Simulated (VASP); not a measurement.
# Zr3S2 in VASP: a series of runs

The runs below take Zr3S2 through single point, with PBE.

Program: VASP 6.6.1. These are calculated values, not measurements. Logs are shortened: lines on timing, memory, paths and dates and some standing lists are left out, and cuts for length are marked.

## Step 1: The cell of the first run

The structure is trigonal, space group P-3m1 (No. 164). Conventional cell: a = 3.576 Å, b = 3.576 Å, c = 8.759 Å, α = 90.00°, β = 90.00°, γ = 120.00°. Within 3.4 Å of Zr (site symmetry -3m) lie 6 S at 2.59 Å. Zr (site symmetry 3m) has 3 S at 2.56 Å and 3 Zr at 3.31 Å within 3.4 Å. Within 3.4 Å of S (site symmetry 3m) lie 6 Zr at 2.56 to 2.59 Å.

## Step 2: Single point, PBE (atoms taken out)

INCAR

```
SYSTEM = Zr3S2
  PREC = Accurate
  ENCUT = 500
  EDIFF = 1E-6
  ISMEAR = 0
  SIGMA = 0.1
  LREAL = .False.
  LASPH = .True.
  NELM = 120
  ALGO = Normal
  ISIF = 2
  LWAVE = .False.
  LCHARG = .False.
  GGA = PE
  NBANDS = 32
  GGA_COMPAT = .False.
```

KPOINTS

```
regular mesh
0
Gamma
  6 6 2
  0 0 0
```

POSCAR

```
Zr3S2
1.0
    3.5761061664      0.0000000000      0.0000000000
   -1.7880530832      3.0969987867      0.0000000000
    0.0000000000      0.0000000000      8.7588455028
Zr S
3 2
Direct
    0.0000000000      0.0000000000      0.0000000000
    0.6666666667      0.3333333333      0.3523486218
    0.3333333333      0.6666666667      0.6476513782
    0.6666666667      0.3333333333      0.8212434089
    0.3333333333      0.6666666667      0.1787565911
```

Potentials or basis: VASP PAW PBE potentials, release 64 (Zr_sv, S).

Launch:

```bash
$ cat potpaw_PBE.64/Zr_sv/POTCAR potpaw_PBE.64/S/POTCAR > POTCAR
$ mpirun -np 1 vasp_std > vasp.out
```

OUTCAR:

```text
SYSTEM = Zr3S2
   PREC = Accurate
   ENCUT = 500
   EDIFF = 1E-6
   ISMEAR = 0
   LREAL = .False.
   LASPH = .True.
   NELM = 120
   ISIF = 2
   GGA = PE

 ion  position               nearest neighbor table
   1  0.000  0.000  0.000-   4 2.59   5 2.59   5 2.59   4 2.59   4 2.59   5 2.59   2 3.71   3 3.71
                             3 3.71   2 3.71   3 3.71   2 3.71
   2  0.667  0.333  0.352-   5 2.56   5 2.56   5 2.56   3 3.31   3 3.31   3 3.31   1 3.71   1 3.71
                             1 3.71
   3  0.333  0.667  0.648-   4 2.56   4 2.56   4 2.56   2 3.31   2 3.31   2 3.31   1 3.71   1 3.71
                             1 3.71
   4  0.667  0.333  0.821-   3 2.56   3 2.56   3 2.56   1 2.59   1 2.59   1 2.59
   5  0.333  0.667  0.179-   2 2.56   2 2.56   2 2.56   1 2.59   1 2.59   1 2.59

  LATTYP: Found a hexagonal cell.
 ALAT       =     3.5761061664
 C/A-ratio  =     2.4492688682

  Lattice vectors:

 A1 = (   3.5761061664,   0.0000000000,   0.0000000000)
 A2 = (  -1.7880530832,   3.0969987867,   0.0000000000)
 A3 = (   0.0000000000,   0.0000000000,   8.7588455028)

Analysis of symmetry for initial positions (statically):
=====================================================================
 Subroutine PRICEL returns:
 Original cell was already a primitive cell.

 Routine SETGRP: Setting up the symmetry group for a
 hexagonal supercell.

 Subroutine GETGRP returns: Found 12 space group operations
 (whereof 12 operations were pure point group operations)
 out of a pool of 24 trial point group operations.

The static configuration has the point symmetry D_3d.

Analysis of symmetry for dynamics (positions and initial velocities):
=====================================================================
 Subroutine PRICEL returns:
 Original cell was already a primitive cell.

 Routine SETGRP: Setting up the symmetry group for a
 hexagonal supercell.

 Subroutine GETGRP returns: Found 12 space group operations
 (whereof 12 operations were pure point group operations)
 out of a pool of 24 trial point group operations.

The dynamic configuration has the point symmetry D_3d.

 Subroutine INISYM returns: Found 12 space group operations
 (whereof 12 operations are pure point group operations),
 and found     1 'primitive' translations

----------------------------------------------------------------------------------------

                                     Primitive cell

  volume of cell :      97.0059

  direct lattice vectors                    reciprocal lattice vectors
     3.576106166  0.000000000  0.000000000     0.279633756  0.161446624  0.000000000
    -1.788053083  3.096998787  0.000000000     0.000000000  0.322893249  0.000000000
     0.000000000  0.000000000  8.758845503     0.000000000  0.000000000  0.114170298

  length of vectors
     3.576106166  3.576106166  8.758845503     0.322893249  0.322893249  0.114170298

  position of ions in fractional coordinates (direct lattice)
     0.000000000  0.000000000  0.000000000
     0.666666667  0.333333333  0.352348622
     0.333333333  0.666666667  0.647651378
     0.666666667  0.333333333  0.821243409
     0.333333333  0.666666667  0.178756591

  ion indices of the primitive-cell ions
   primitive index   ion index
                 1           1
                 2           2
                 3           3
                 4           4
                 5           5

----------------------------------------------------------------------------------------

 KPOINTS: regular mesh

Automatic generation of k-mesh.
 Grid dimensions read from file:
 generate k-points for:    6    6    2

 Generating k-lattice:

  Cartesian coordinates                     Fractional coordinates (reciprocal lattice)
     0.046605626  0.026907771  0.000000000     0.166666667  0.000000000  0.000000000
     0.000000000  0.053815541  0.000000000     0.000000000  0.166666667  0.000000000
     0.000000000  0.000000000  0.057085149     0.000000000  0.000000000  0.500000000

  Length of vectors
     0.053815541  0.053815541  0.057085149

  Shift w.r.t. Gamma in fractional coordinates (k-lattice)
     0.000000000  0.000000000  0.000000000

 Subroutine IBZKPT returns following result:
 ===========================================

 Found     14 irreducible k-points:

 Following reciprocal coordinates:
            Coordinates               Weight
  0.000000  0.000000  0.000000      1.000000
  0.166667  0.000000  0.000000      6.000000
  0.333333  0.000000  0.000000      6.000000
  0.500000  0.000000  0.000000      3.000000
  0.166667  0.166667  0.000000      6.000000
  0.333333  0.166667  0.000000     12.000000
  0.333333  0.333333  0.000000      2.000000
  0.000000  0.000000  0.500000      1.000000
  0.166667  0.000000  0.500000      6.000000
  0.333333  0.000000  0.500000      6.000000
  0.500000  0.000000  0.500000      3.000000
  0.166667  0.166667  0.500000      6.000000
  0.333333  0.166667  0.500000     12.000000
  0.333333  0.333333  0.500000      2.000000
   k-points           NKPTS =     14   k-points in BZ     NKDIM =     14   number of bands    NBANDS=     32
   number of dos      NEDOS =    301   number of ions     NIONS =      5
   total plane-waves  NPLWV =  50176
   dimension x,y,z NGX =    28 NGY =   28 NGZ =   64
   dimension x,y,z NGXF=    56 NGYF=   56 NGZF=  128
   ions per type =               3   2
   NGX,Y,Z   is equivalent  to a cutoff of  13.02, 13.02, 12.15 a.u.
   NGXF,Y,Z  is equivalent  to a cutoff of  26.03, 26.03, 24.29 a.u.
 SYSTEM =  Zr3S2
   PREC   = accura    normal or accurate (medium, high low for compatibility)
   ISTART =      0    job   : 0-new  1-cont  2-samecut
   ICHARG =      2    charge: 1-file 2-atom 10-const
   ISPIN  =      1    spin polarized calculation?
   LNONCOLLINEAR =      F non collinear calculations
   LSORBIT =      F    spin-orbit coupling
   LASPH  =      T    aspherical Exc in radial PAW
   ENCUT  =  500.0 eV  36.75 Ry    6.06 a.u.   6.52  6.52 15.97*2*pi/ulx,y,z
   NELM   =    120;   NELMIN=  2; NELMDL= -5     # of ELM steps
   EDIFF  = 0.1E-05   stopping-criterion for ELM
   LREAL  =      F    real-space projection
   EDIFFG = 0.1E-04   stopping-criterion for IOM
   NSW    =      0    number of steps for IOM
   IBRION =     -1    ionic relax: 0-MD 1-quasi-New 2-CG
   NFREE  =      0    steps in history (QN), initial steepest desc. (CG)
   ISIF   =      2    stress and relaxation
   ISYM   =      2    0-nonsym 1-usesym 2-fastsym
   POTIM  = 0.5000    time-step for ionic-motion
   TEBEG  =    0.0;   TEEND  =   0.0 temperature during run
   PSTRESS=    0.0 pullay stress
   NELECT =      48.0000    total number of electrons
   NUPDOWN=      -1.0000    fix difference up-down
   EMIN   =  10.00;   EMAX   =-10.00  energy-range for DOS
   EFERMI =   0.00;   METHOD = LEGACY
   ISMEAR =     0;   SIGMA  =   0.10  broadening in eV -4-tet -1-fermi 0-gaus
   EFERMI_NEDOS =   21; number of points for ismear=-14 and -15
   IALGO  =     38    algorithm
   IMIX   =      4    mixing-type and parameters
     AMIX     =   0.40;   BMIX     =  1.00
     AMIX_MAG =   1.60;   BMIX_MAG =  1.00
  volume/ion in A,a.u.               =      19.40       130.93
  Fermi-wavevector in a.u.,A,eV,Ry     =   1.294859  2.446929 22.812341  1.676660
  Thomas-Fermi vector in A             =   2.426415
   LORBIT       =      0    0 simple, 1 ext, 2 COOP (PROOUT), +10 PAW based schemes
   GGA     = PE    functional components
   LHFCALC =     F    Hartree Fock is set to
   AEXX    =    0.0000 exact exchange contribution
   IVDW    =     0    specifies the selected vdW correction
   LEPSILON=     F    determine dielectric tensor
   LRPA    =     F    only Hartree local field effects (RPA)
 non-spin polarized calculation
 Gauss-broadening in eV      SIGMA  =   0.10
  energy-cutoff  :      500.00
  volume of cell :       97.01
 maximum number of plane-waves:      2515
 NGX is ok and might be reduce to    28

 number of electron      47.9999998 magnetization

 Free energy of the ion-electron system (eV)
  ---------------------------------------------------
  ext. energy  EPLUGINS =         0.00000000
  ---------------------------------------------------
  free energy    TOTEN  =       -39.41405148 eV

  energy without entropy =      -39.38201243  energy(sigma->0) =      -39.39803196

 E-fermi :   9.8151     XC(G=0): -11.1847

 val. band max:        9.8064435931   @ k =   0.0000   0.0000   0.5000
 cond. band min:       9.8232983978   @ k =   0.1667   0.0000   0.0000
 fundamental gap:      0.0168548048
 Fermi energy:         9.8151060378

 k-point     1 :       0.0000    0.0000    0.0000
  band No.  band energies     occupation
      1     -40.1361      2.00000
      2     -39.3364      2.00000
      3     -39.2925      2.00000
      4     -18.3686      2.00000
      5     -18.0844      2.00000
      6     -18.0844      2.00000
[... 24 lines left out ...]
     31      11.0591      0.00000
     32      11.5144      0.00000

 k-point     2 :       0.1667    0.0000    0.0000
  band No.  band energies     occupation
      1     -40.1292      2.00000
      2     -39.3274      2.00000
      3     -39.2887      2.00000
      4     -18.3451      2.00000
      5     -18.1759      2.00000
      6     -18.1035      2.00000
[... 24 lines left out ...]
     31      11.8490      0.00000
     32      12.1192      0.00000
[... 383 lines left out ...]
     31      12.8324      0.00000
     32      13.3401      0.00000

 k-point    14 :       0.3333    0.3333    0.5000
  band No.  band energies     occupation
      1     -40.1050      2.00000
      2     -39.2858      2.00000
      3     -39.2858      2.00000
      4     -18.3267      2.00000
      5     -18.3267      2.00000
      6     -18.2580      2.00000
[... 24 lines left out ...]
     31      12.6448      0.00000
     32      12.7390      0.00000

------------------------ aborting loop because EDIFF is reached ----------------------------------------

  FORCE on cell =-STRESS in cart. coord.  units (eV):
  Direction    XX          YY          ZZ          XY          YZ          ZX
  --------------------------------------------------------------------------------------
  -------------------------------------------------------------------------------------
  Total        0.3301870      0.3301870     -0.4279871     -0.0000000      0.0000000     -0.0000000
  in kB        5.4534615      5.4534615     -7.0687562     -0.0000000      0.0000000     -0.0000000
  external PRESSURE =       1.2793889 kB  Pullay stress =       0.0000000 kB

 VOLUME and BASIS-vectors are now :
 -----------------------------------------------------------------------------
  energy-cutoff  :      500.00
  volume of cell :       97.01
      direct lattice vectors                 reciprocal lattice vectors
     3.576106166  0.000000000  0.000000000     0.279633756  0.161446624  0.000000000
    -1.788053083  3.096998787  0.000000000     0.000000000  0.322893249  0.000000000
     0.000000000  0.000000000  8.758845503     0.000000000  0.000000000  0.114170298

 POSITION                                       TOTAL-FORCE (eV/Angst)
 -----------------------------------------------------------------------------------
      0.00000      0.00000      0.00000        -0.000000      0.000000      0.000000
      1.78805      1.03233      3.08617         0.000000     -0.000000     -0.145219
     -0.00000      2.06467      5.67268         0.000000      0.000000      0.145219
      1.78805      1.03233      7.19314        -0.000000      0.000000     -0.124117
     -0.00000      2.06467      1.56570        -0.000000      0.000000      0.124117
 -----------------------------------------------------------------------------------
    total drift:                               -0.000000     -0.000000      0.000000

  FREE ENERGIE OF THE ION-ELECTRON SYSTEM (eV)
  ---------------------------------------------------
  free  energy   TOTEN  =       -39.4140514833 eV

  energy  without entropy=      -39.3820124283  energy(sigma->0) =      -39.39803196
```

It took 48 s on 1 thread of Intel Xeon (Emerald Rapids), shared host; peak memory 0.22 GiB.

What came out:

* Free energy: -39.4141 eV
* Pressure: 0.1 GPa
* Largest force: 0.145 eV/Å
* Band gap on the k mesh: zero (bands 24 and 25 overlap by 0.88 eV)

Forces on the atoms (eV/Å):
```
Zr   0.000  0.000  0.000
Zr   0.000  0.000 -0.145
Zr   0.000  0.000  0.145
S    0.000  0.000 -0.124
S    0.000  0.000  0.124
```

Stress tensor (GPa, compression positive):
```
 0.55  0.00  0.00
 0.00  0.55  0.00
 0.00  0.00 -0.71
```

Caveat: the cell differs from its parent crystal (atoms taken out).

## Step 3: Single point, PBE

This run uses another cell than the first one, of 18.94 Å³/atom.

INCAR

```
SYSTEM = Zr3S2
PREC     = Accurate       ! precision mode
ENCUT    = 500            ! plane-wave cutoff, eV
EDIFF    = 1E-6           ! SCF threshold, eV
ISMEAR   = 0              ! smearing method
SIGMA    = 0.2            ! smearing width, eV
LREAL    = .False.        ! projectors in reciprocal space
LASPH    = .True.         ! aspherical terms in the spheres
NELM     = 120            ! most SCF steps
ALGO     = Normal         ! electronic algorithm
ISIF     = 2              ! what is computed and relaxed
LWAVE    = .False.        ! write WAVECAR
LCHARG   = .False.        ! write CHGCAR
GGA      = PE             ! functional
NBANDS   = 32             ! bands
GGA_COMPAT= .False.
```

KPOINTS

```
regular mesh
0
Gamma
  4 4 3
  0 0 0
```

POSCAR

```
Zr3S2
1.0
    4.1387705840      0.0000000000      0.0000000000
   -2.0693852920      3.5842804662      0.0000000000
    0.0000000000      0.0000000000      6.3832933445
Zr S
3 2
Direct
    0.0000000000      0.0000000000      0.0000000000
    0.6666666667      0.3333333333      0.3506582322
    0.3333333333      0.6666666667      0.6493417678
    0.6666666667      0.3333333333      0.7846968637
    0.3333333333      0.6666666667      0.2153031363
```

Potentials or basis: VASP PAW PBE potentials, release 64 (Zr_sv, S).

Launch:

```bash
$ cat potpaw_PBE.64/Zr_sv/POTCAR potpaw_PBE.64/S/POTCAR > POTCAR
$ mpirun -np 1 vasp_std > vasp.out
```

It took 23 s on 1 thread of Intel Xeon (Emerald Rapids), shared host; peak memory 0.2 GiB.

It converged, with:

```
Free energy            : -38.6228 eV
Pressure               : 0.1 GPa
Largest force          : 0.031 eV/Å
Band gap on the k mesh : zero (bands 24 and 25 overlap by 0.66 eV)
```

Forces on the atoms (eV/Å):
```
Zr   0.000  0.000  0.000
Zr   0.000  0.000 -0.001
Zr   0.000  0.000  0.001
S    0.000  0.000 -0.031
S    0.000  0.000  0.031
```

Stress tensor (GPa, compression positive):
```
-0.04  0.00  0.00
 0.00 -0.04  0.00
 0.00  0.00  0.24
```

Levels at points of the mesh, in eV from the Fermi level:
```
           k point  band 21  band 22  band 23  band 24  band 25  band 26  band 27  band 28
(0.00, 0.00, 0.00)    -2.43    -2.43    -0.93     0.05     0.62     0.98     0.98     1.52
(0.50, 0.00, 0.00)    -2.75    -1.44    -0.79     0.15     0.21     0.23     0.73     1.10
```

Caveat: the k points lie up to 0.44 Å⁻¹ apart, too coarse for converged energies and pressures of a metal.

(Continued in part 2 of 2.)

The gap in the log of VASP goes by the Fermi energy; the results here count the filled bands.